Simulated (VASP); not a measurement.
Set up this calculation in VASP 6.6.1, as the native input.

| Item | Value |
| --- | --- |
| Task | single point |
| Functional | revPBE |
| Dispersion | D3(BJ) |
| Potentials or basis | VASP PAW PBE potentials, release 64 (Hf_pv, O, C, H) |
| Cutoff | 520 eV |
| k mesh | 1 × 1 × 1 |
| Occupations | gaussian, width 0.03 eV |
| Spin | no spin polarisation |
| Dipole correction | no |
| Further INCAR settings | LREAL = Auto; ALGO = Normal; EDIFF = 1e-06; NBANDS = 353; NELMDL = -8 |

The structure of Hf27H4CO55 lies in POSCAR:

```
Hf27H4CO55
1.0
   10.7763073453      0.0000000000      0.0000000000
    5.3881536726      9.3325559200      0.0000000000
    0.0000000000      0.0000000000     22.8323484187
Hf O C H
27 55 1 4
Direct
    0.1111111100      0.1111111100      0.1416076300
    0.4444444400      0.1111111100      0.1416076300
    0.7777777800      0.1111111100      0.1416076300
    0.1111111100      0.4444444400      0.1416076300
    0.4444444400      0.4444444400      0.1416076300
    0.7777777800      0.4444444400      0.1416076300
    0.1111111100      0.7777777800      0.1416076300
    0.4444444400      0.7777777800      0.1416076300
    0.7777777800      0.7777777800      0.1416076300
    0.8898028200      0.2215695500      0.2671160400
    0.2183436300      0.2241464500      0.2679503700
    0.5549627600      0.2232831300      0.2681033500
    0.8898262100      0.5552579600      0.2671180500
    0.2235226300      0.5599318500      0.2696298400
    0.5539519300      0.5563646600      0.2673178400
    0.8894957300      0.8885725100      0.2668927900
    0.2234883000      0.8832522300      0.2695845300
    0.5550020100      0.8883631900      0.2681265000
   -0.0038814000      0.0057727600      0.3949460000
    0.3354638600      0.0020059900      0.3966480100
    0.6738485800     -0.0036666400      0.3913754900
   -0.0000962900      0.3333301700      0.3935290900
    0.3353887300      0.3291355700      0.3967094500
    0.6685953000      0.3289263200      0.3945891900
   -0.0038231800      0.6647891000      0.3949019900
    0.3530376400      0.6568712900      0.4035159800
    0.6688852300      0.6685967300      0.3946688400
    0.1134224400      0.1096312500      0.4281475600
    0.4334501800      0.1166323400      0.4316242700
    0.7738900200      0.1147356000      0.4285042700
    0.1135885100      0.4435965600      0.4281471700
    0.4572878100      0.4230795100      0.4282363700
    0.7791066300      0.4439877800      0.4284407300
    0.0335107400      0.8165803900      0.4486531200
    0.4574660800      0.7860568300      0.4281998200
    0.7738515700      0.7779681700      0.4284430300
    0.8888888900      0.2222222200      0.1737214900
    0.2222222200      0.2222222200      0.1737214900
    0.5555555600      0.2222222200      0.1737214900
    0.8888888900      0.5555555600      0.1737214900
    0.2222222200      0.5555555600      0.1737214900
    0.5555555600      0.5555555600      0.1737214900
    0.8888888900      0.8888888900      0.1737214900
    0.2222222200      0.8888888900      0.1737214900
    0.5555555600      0.8888888900      0.1737214900
    0.0023607400      0.0015628400      0.3000584700
    0.3274044600     -0.0087937900      0.3043068500
    0.6721552100     -0.0027577800      0.2965917700
   -0.0032650900      0.3348968200      0.3008293500
    0.3274828200      0.3479748100      0.3043376100
    0.6654523600      0.3344885500      0.3015979500
    0.0023115000      0.6628402000      0.3000103900
    0.3381711100      0.6643032500      0.2941692900
    0.6654331000      0.6666635200      0.3016804600
    0.1115904800      0.1135227800      0.2354116300
    0.4387184700      0.1139609100      0.2388996400
    0.7781032000      0.1134278100      0.2354822500
    0.1115912800      0.4415255200      0.2354437200
    0.4472667600      0.4399696000      0.2346290400
    0.7779938600      0.4443531200      0.2351889200
    0.1083197100      0.7791990500      0.2353110100
    0.4473325600      0.7793988200      0.2346210700
    0.7780512300      0.7751031500      0.2354938300
    0.8907294500      0.2205183600      0.3628037600
    0.2222528600      0.2221592200      0.3607880700
    0.5565980900      0.2109545700      0.3604142000
    0.8909700100      0.5553423800      0.3627510600
    0.2136549100      0.5858251100      0.3696026300
    0.5533011200      0.5565314900      0.3648117600
    0.8898710600      0.8884010000      0.3602797600
    0.2137337300      0.8672989000      0.3696933700
    0.5563483500      0.8993787500      0.3604018800
    0.0000000000      0.0000000000      0.1094937700
    0.3333333300      0.0000000000      0.1094937700
    0.6666666700      0.0000000000      0.1094937700
    0.0000000000      0.3333333300      0.1094937700
    0.3333333300      0.3333333300      0.1094937700
    0.6666666700      0.3333333300      0.1094937700
    0.0000000000      0.6666666700      0.1094937700
    0.3333333300      0.6666666700      0.1094937700
    0.6666666700      0.6666666700      0.1094937700
    0.2936967700      0.6863400100      0.4872076900
    0.3700885000      0.6473688100      0.5405143200
    0.1161497200      0.7751976100      0.4761674100
    0.2949226300      0.6863357000      0.5776359600
    0.4401565400      0.6945057800      0.5436288900
    0.4368909700      0.5298405300      0.5438135100
```

These files were run (other wordings do the same):

INCAR

```
SYSTEM = Hf27H4CO55
  PREC = Accurate
  ENCUT = 520
  EDIFF = 1E-6
  ISMEAR = 0
  SIGMA = 0.03
  LREAL = Auto
  LASPH = .TRUE.
  NELM = 120
  ALGO = Normal
  ISIF = 2
  LWAVE = .FALSE.
  LCHARG = .TRUE.
  GGA = RE
  IVDW = 12
  LELF = .TRUE.
  LVHAR = .TRUE.
  NBANDS = 353
  GGA_COMPAT = .FALSE.
  NELMDL = -8
```

KPOINTS

```
Automatic mesh
0
G
  1 1 1
  0 0 0
```

Potentials or basis: VASP PAW PBE potentials, release 64 (Hf_pv, O, C, H).

The run is started by

```bash
$ cat potpaw_PBE.64/Hf_pv/POTCAR potpaw_PBE.64/O/POTCAR potpaw_PBE.64/C/POTCAR potpaw_PBE.64/H/POTCAR > POTCAR
$ mpirun -np 1 vasp_gam > vasp.out
```

It gave:

```json
{
  "Largest force": "0.838 eV/Å",
  "Band gap on the k mesh": "4.14 eV",
  "Dispersion energy per atom": "-0.323 eV"
}
```

Caveat: the k points lie up to 0.67 Å⁻¹ apart; the PAW data sets were made with another functional, which shifts forces and pressure a little; spin-orbit coupling is left out, which moves the levels of the heavy elements.

It took 73 min on 1 thread of Intel Xeon 8259CL, with other jobs on the host, peak memory 2 GiB.
